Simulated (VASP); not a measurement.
# FrBr (Fm-3m) in VASP: single point with PBEsol

Aim: the single point of FrBr with PBEsol.

Everything below comes from runs of VASP 6.6.1. Logs are shortened: lines on timing, memory, paths and dates and some standing lists are left out, and cuts for length are marked.

**1. The cell of the first run**

Symmetry: Fm-3m, No. 225, cubic system. The conventional cell has a = 7.336 Å, b = 7.336 Å, c = 7.336 Å, α = 90.00°, β = 90.00°, γ = 90.00°. Within 4.8 Å of Fr (site symmetry m-3m) lie 6 Br at 3.67 Å. Within 4.8 Å of Br (site symmetry m-3m) lie 6 Fr at 3.67 Å.

**2. Single point, PBEsol**

Input file INCAR:

```
SYSTEM = FrBr
ALGO = Normal ; EDIFF = 1E-6
ENCUT = 500 ; GGA = PS
GGA_COMPAT = .FALSE. ; ISIF = 2
ISMEAR = 0 ; LASPH = .TRUE.
LCHARG = .TRUE. ; LELF = .TRUE.
LREAL = .FALSE. ; LVHAR = .TRUE.
LWAVE = .FALSE. ; NBANDS = 15
NELM = 120 ; PREC = Accurate
SIGMA = 0.05
```

Input file KPOINTS:

```
k-points
0
G
  6 6 6
  0 0 0
```

Input file POSCAR:

```
FrBr
1.0
    0.0000000000      3.6679460078      3.6679460078
    3.6679460078      0.0000000000      3.6679460078
    3.6679460078      3.6679460078      0.0000000000
Fr Br
1 1
Direct
    0.5000000000      0.5000000000      0.5000000000
    0.0000000000      0.0000000000      0.0000000000
```

Potentials or basis: VASP PAW PBE potentials, release 64 (Fr_sv, Br).

On the command line:

```bash
$ cat potpaw_PBE.64/Fr_sv/POTCAR potpaw_PBE.64/Br/POTCAR > POTCAR
$ mpirun -np 1 vasp_std > vasp.out
```

OUTCAR:

```text
SYSTEM = FrBr
   EDIFF = 1E-6
   ENCUT = 500
   GGA = PS
   ISIF = 2
   ISMEAR = 0
   LASPH = .TRUE.
   LREAL = .FALSE.
   NELM = 120
   PREC = Accurate

 ion  position               nearest neighbor table
   1  0.500  0.500  0.500-
   2  0.000  0.000  0.000-

  LATTYP: Found a face centered cubic cell.
 ALAT       =     7.3358920156

  Lattice vectors:

 A1 = (   0.0000000000,   3.6679460078,   3.6679460078)
 A2 = (   3.6679460078,   0.0000000000,   3.6679460078)
 A3 = (   3.6679460078,   3.6679460078,   0.0000000000)

Analysis of symmetry for initial positions (statically):
=====================================================================
 Subroutine PRICEL returns:
 Original cell was already a primitive cell.

 Routine SETGRP: Setting up the symmetry group for a
 face centered cubic supercell.

 Subroutine GETGRP returns: Found 48 space group operations
 (whereof 48 operations were pure point group operations)
 out of a pool of 48 trial point group operations.

The static configuration has the point symmetry O_h .

Analysis of symmetry for dynamics (positions and initial velocities):
=====================================================================
 Subroutine PRICEL returns:
 Original cell was already a primitive cell.

 Routine SETGRP: Setting up the symmetry group for a
 face centered cubic supercell.

 Subroutine GETGRP returns: Found 48 space group operations
 (whereof 48 operations were pure point group operations)
 out of a pool of 48 trial point group operations.

The dynamic configuration has the point symmetry O_h .

 Subroutine INISYM returns: Found 48 space group operations
 (whereof 48 operations are pure point group operations),
 and found     1 'primitive' translations

----------------------------------------------------------------------------------------

                                     Primitive cell

  volume of cell :      98.6958

  direct lattice vectors                    reciprocal lattice vectors
     0.000000000  3.667946008  3.667946008    -0.136316074  0.136316074  0.136316074
     3.667946008  0.000000000  3.667946008     0.136316074 -0.136316074  0.136316074
     3.667946008  3.667946008  0.000000000     0.136316074  0.136316074 -0.136316074

  length of vectors
     5.187258990  5.187258990  5.187258990     0.236106366  0.236106366  0.236106366

  position of ions in fractional coordinates (direct lattice)
     0.500000000  0.500000000  0.500000000
     0.000000000  0.000000000  0.000000000

  ion indices of the primitive-cell ions
   primitive index   ion index
                 1           1
                 2           2

----------------------------------------------------------------------------------------

 KPOINTS: k-points

Automatic generation of k-mesh.
 Grid dimensions read from file:
 generate k-points for:    6    6    6

 Generating k-lattice:

  Cartesian coordinates                     Fractional coordinates (reciprocal lattice)
    -0.022719346  0.022719346  0.022719346     0.166666667  0.000000000  0.000000000
     0.022719346 -0.022719346  0.022719346     0.000000000  0.166666667  0.000000000
     0.022719346  0.022719346 -0.022719346     0.000000000  0.000000000  0.166666667

  Length of vectors
     0.039351061  0.039351061  0.039351061

  Shift w.r.t. Gamma in fractional coordinates (k-lattice)
     0.000000000  0.000000000  0.000000000

 Subroutine IBZKPT returns following result:
 ===========================================

 Found     16 irreducible k-points:

 Following reciprocal coordinates:
            Coordinates               Weight
  0.000000  0.000000  0.000000      1.000000
  0.166667  0.000000  0.000000      8.000000
  0.333333  0.000000  0.000000      8.000000
  0.500000  0.000000  0.000000      4.000000
  0.166667  0.166667  0.000000      6.000000
  0.333333  0.166667  0.000000     24.000000
[... 8 lines left out ...]
 -0.333333  0.333333  0.166667     24.000000
 -0.333333  0.500000  0.166667     12.000000
   k-points           NKPTS =     16   k-points in BZ     NKDIM =     16   number of bands    NBANDS=     15
   number of dos      NEDOS =    301   number of ions     NIONS =      2
   total plane-waves  NPLWV =  64000
   dimension x,y,z NGX =    40 NGY =   40 NGZ =   40
   dimension x,y,z NGXF=    80 NGYF=   80 NGZF=   80
   ions per type =               1   1
   NGX,Y,Z   is equivalent  to a cutoff of  12.82, 12.82, 12.82 a.u.
   NGXF,Y,Z  is equivalent  to a cutoff of  25.64, 25.64, 25.64 a.u.
 SYSTEM =  FrBr
   PREC   = accura    normal or accurate (medium, high low for compatibility)
   ISTART =      0    job   : 0-new  1-cont  2-samecut
   ICHARG =      2    charge: 1-file 2-atom 10-const
   ISPIN  =      1    spin polarized calculation?
   LNONCOLLINEAR =      F non collinear calculations
   LSORBIT =      F    spin-orbit coupling
   LASPH  =      T    aspherical Exc in radial PAW
   ENCUT  =  500.0 eV  36.75 Ry    6.06 a.u.   9.46  9.46  9.46*2*pi/ulx,y,z
   NELM   =    120;   NELMIN=  2; NELMDL= -5     # of ELM steps
   EDIFF  = 0.1E-05   stopping-criterion for ELM
   LREAL  =      F    real-space projection
   EDIFFG = 0.1E-04   stopping-criterion for IOM
   NSW    =      0    number of steps for IOM
   IBRION =     -1    ionic relax: 0-MD 1-quasi-New 2-CG
   NFREE  =      0    steps in history (QN), initial steepest desc. (CG)
   ISIF   =      2    stress and relaxation
   ISYM   =      2    0-nonsym 1-usesym 2-fastsym
   POTIM  = 0.5000    time-step for ionic-motion
   TEBEG  =    0.0;   TEEND  =   0.0 temperature during run
   PSTRESS=    0.0 pullay stress
   NELECT =      16.0000    total number of electrons
   NUPDOWN=      -1.0000    fix difference up-down
   EMIN   =  10.00;   EMAX   =-10.00  energy-range for DOS
   EFERMI =   0.00;   METHOD = LEGACY
   ISMEAR =     0;   SIGMA  =   0.05  broadening in eV -4-tet -1-fermi 0-gaus
   EFERMI_NEDOS =   21; number of points for ismear=-14 and -15
   IALGO  =     38    algorithm
   IMIX   =      4    mixing-type and parameters
     AMIX     =   0.40;   BMIX     =  1.00
     AMIX_MAG =   1.60;   BMIX_MAG =  1.00
  volume/ion in A,a.u.               =      49.35       333.02
  Fermi-wavevector in a.u.,A,eV,Ry     =   0.892651  1.686867 10.841483  0.796827
  Thomas-Fermi vector in A             =   2.014628
   LORBIT       =      0    0 simple, 1 ext, 2 COOP (PROOUT), +10 PAW based schemes
   GGA     = PS    functional components
   LHFCALC =     F    Hartree Fock is set to
   AEXX    =    0.0000 exact exchange contribution
   IVDW    =     0    specifies the selected vdW correction
   LEPSILON=     F    determine dielectric tensor
   LRPA    =     F    only Hartree local field effects (RPA)
 non-spin polarized calculation
 Gauss-broadening in eV      SIGMA  =   0.05
  energy-cutoff  :      500.00
  volume of cell :       98.70
 maximum number of plane-waves:      2541
 NGX is ok and might be reduce to    40
   NGX = 19   NGY = 19   NGZ = 19

 number of electron      15.9999998 magnetization

 Free energy of the ion-electron system (eV)
  ---------------------------------------------------
  ext. energy  EPLUGINS =         0.00000000
  ---------------------------------------------------
  free energy    TOTEN  =        -6.11108729 eV

  energy without entropy =       -6.11108729  energy(sigma->0) =       -6.11108729

 E-fermi :  -0.9595     XC(G=0):  -7.3773

 val. band max:       -1.2448583874   @ k =   0.5000   0.5000   0.0000
 cond. band min:       2.5522855743   @ k =   0.0000   0.0000   0.0000
 fundamental gap:      3.7971439617
 Fermi energy:        -0.9595403163

 k-point     1 :       0.0000    0.0000    0.0000
  band No.  band energies     occupation
      1     -22.5975      2.00000
      2     -13.4042      2.00000
      3      -6.3145      2.00000
      4      -6.3145      2.00000
      5      -6.3145      2.00000
      6      -1.3344      2.00000
      7      -1.3344      2.00000
      8      -1.3344      2.00000
      9       2.5523      0.00000
     10       5.1733      0.00000
     11       5.1733      0.00000
     12       5.1733      0.00000
     13       6.0999      0.00000
     14       6.0999      0.00000
     15       7.9184      0.00000

 k-point     2 :       0.1667    0.0000    0.0000
  band No.  band energies     occupation
      1     -22.5939      2.00000
      2     -13.4119      2.00000
      3      -6.3443      2.00000
      4      -6.3149      2.00000
      5      -6.3149      2.00000
      6      -1.5871      2.00000
      7      -1.4411      2.00000
      8      -1.4411      2.00000
      9       3.2136      0.00000
     10       5.0448      0.00000
     11       5.4708      0.00000
     12       5.4708      0.00000
     13       6.5289      0.00000
     14       6.5289      0.00000
     15       8.8135      0.00000

 k-point     3 :       0.3333    0.0000    0.0000
  band No.  band energies     occupation
      1     -22.5865      2.00000
      2     -13.4271      2.00000
      3      -6.4039      2.00000
      4      -6.3152      2.00000
      5      -6.3152      2.00000
      6      -1.9753      2.00000
      7      -1.6396      2.00000
      8      -1.6396      2.00000
      9       4.6409      0.00000
     10       5.1707      0.00000
     11       6.3063      0.00000
     12       6.3063      0.00000
     13       7.5969      0.00000
     14       7.5969      0.00000
     15       9.3731      0.00000
[... 199 lines left out ...]
 k-point    15 :      -0.3333    0.3333    0.1667
  band No.  band energies     occupation
      1     -22.5797      2.00000
      2     -13.4127      2.00000
      3      -6.5934      2.00000
      4      -6.5746      2.00000
      5      -6.3362      2.00000
      6      -1.8458      2.00000
      7      -1.4382      2.00000
      8      -1.3956      2.00000
      9       5.1064      0.00000
     10       5.1671      0.00000
     11       6.5005      0.00000
     12       6.6774      0.00000
     13       7.9923      0.00000
     14       8.6830      0.00000
     15       8.8247      0.00000

 k-point    16 :      -0.3333    0.5000    0.1667
  band No.  band energies     occupation
      1     -22.5787      2.00000
      2     -13.4020      2.00000
      3      -6.7218      2.00000
      4      -6.5801      2.00000
      5      -6.3792      2.00000
      6      -1.6806      2.00000
      7      -1.2883      2.00000
      8      -1.2694      2.00000
      9       4.3028      0.00000
     10       5.8349      0.00000
     11       5.9151      0.00000
     12       6.8043      0.00000
     13       7.9953      0.00000
     14       8.8454      0.00000
     15       9.1902      0.00000

------------------------ aborting loop because EDIFF is reached ----------------------------------------

  FORCE on cell =-STRESS in cart. coord.  units (eV):
  Direction    XX          YY          ZZ          XY          YZ          ZX
  --------------------------------------------------------------------------------------
  -------------------------------------------------------------------------------------
  Total        0.0014335      0.0014335      0.0014335     -0.0000000      0.0000000      0.0000000
  in kB        0.0232710      0.0232710      0.0232710     -0.0000000      0.0000000      0.0000000
  external PRESSURE =       0.0232710 kB  Pullay stress =       0.0000000 kB

 VOLUME and BASIS-vectors are now :
 -----------------------------------------------------------------------------
  energy-cutoff  :      500.00
  volume of cell :       98.70
      direct lattice vectors                 reciprocal lattice vectors
     0.000000000  3.667946008  3.667946008    -0.136316074  0.136316074  0.136316074
     3.667946008  0.000000000  3.667946008     0.136316074 -0.136316074  0.136316074
     3.667946008  3.667946008  0.000000000     0.136316074  0.136316074 -0.136316074

 POSITION                                       TOTAL-FORCE (eV/Angst)
 -----------------------------------------------------------------------------------
      3.66795      3.66795      3.66795         0.000000     -0.000000      0.000000
      0.00000      0.00000      0.00000        -0.000000      0.000000     -0.000000
 -----------------------------------------------------------------------------------
    total drift:                                0.000000     -0.000000     -0.000000

  FREE ENERGIE OF THE ION-ELECTRON SYSTEM (eV)
  ---------------------------------------------------
  free  energy   TOTEN  =        -6.1110872894 eV

  energy  without entropy=       -6.1110872894  energy(sigma->0) =       -6.11108729
```

Wall time 14 s (1 thread of Intel Xeon 6975P-C (Granite Rapids), shared host); peak memory 0.25 GiB.

Results:

* Free energy: -6.1111 eV
* Pressure: 0.0 GPa
* Band gap on the k mesh: 3.80 eV (least direct gap 3.89 eV)

Caveat: the PAW data sets were made with another functional, which shifts forces and pressure a little; spin-orbit coupling is left out, which moves the levels of the heavy elements.
